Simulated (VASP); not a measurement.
Input of a VASP 6.6.1 run:

POSCAR

```
BN
1.0
    2.4570000000      0.0000000000      0.0000000000
   -1.2285000000      2.1278244171      0.0000000000
    0.0000000000      0.0000000000     28.0000000000
B N
1 1
Direct
    0.3333333333      0.6666666667      0.5101964286
    0.6666666667      0.3333333333      0.4898035714
```

INCAR.step1

```
ALGO     = Normal         # electronic algorithm
DIPOL    = 0.5 0.5 0.500
EDIFF    = 1E-5           # SCF threshold, eV
ENCUT    = 580            # plane-wave cutoff, eV
GGA      = PE             # functional
GGA_COMPAT= False        
IDIPOL   = 3            
ISMEAR   = 0              # smearing method
LASPH    = True           # aspherical terms in the spheres
LCHARG   = False          # write CHGCAR
LDIPOL   = True         
LREAL    = False          # projectors in reciprocal space
LWAVE    = True           # write WAVECAR
NBANDS   = 11             # bands
NELM     = 120            # most SCF steps
NELMDL   = -8           
PREC     = Accurate       # precision mode
SIGMA    = 0.02           # smearing width, eV
```

Contents of INCAR.step2:

```
ALGO     = Normal         # electronic algorithm
DIPOL    = 0.5 0.5 0.500
EDIFF    = 1E-6           # SCF threshold, eV
ENCUT    = 580            # plane-wave cutoff, eV
GGA_COMPAT= False        
IDIPOL   = 3            
ISIF     = 2              # what is computed and relaxed
ISMEAR   = 0              # smearing method
ISTART   = 1            
LASPH    = True           # aspherical terms in the spheres
LCHARG   = False          # write CHGCAR
LDIPOL   = True         
LMIXTAU  = True         
LREAL    = False          # projectors in reciprocal space
LWAVE    = False          # write WAVECAR
METAGGA  = R2SCAN         # meta-GGA
NBANDS   = 11             # bands
NELM     = 120            # most SCF steps
PREC     = Accurate       # precision mode
SIGMA    = 0.02           # smearing width, eV
```

KPOINTS

```
k-points
0
Gamma
  12 12 1
```

Potentials or basis: VASP PAW PBE potentials, release 64 (B, N).

The run is started by

```console
$ cat potpaw_PBE.64/B/POTCAR potpaw_PBE.64/N/POTCAR > POTCAR
$ cp INCAR.step1 INCAR
$ mpirun -np 1 vasp_std > vasp.out
$ cp INCAR.step2 INCAR
$ mpirun -np 1 vasp_std > vasp.out
```

Task: What does it give for the largest force?

Result: 8.787 eV/Å.

Task: Estimate the band gap on the k mesh.

Result: 1.33 eV, direct.

Forces in eV/Å, atoms in the order of the input:
```
B    0.000  0.000 -8.787
N    0.000  0.000  8.787
```

Caveat: the PAW data sets were made with another functional, which shifts forces and pressure a little.

Time and hardware: the r2SCAN single point behind this (2 atoms in its input) took 2 min of wall time on one MPI rank of AMD EPYC 9R45 (Zen 5). The host was shared, so the time is rough.
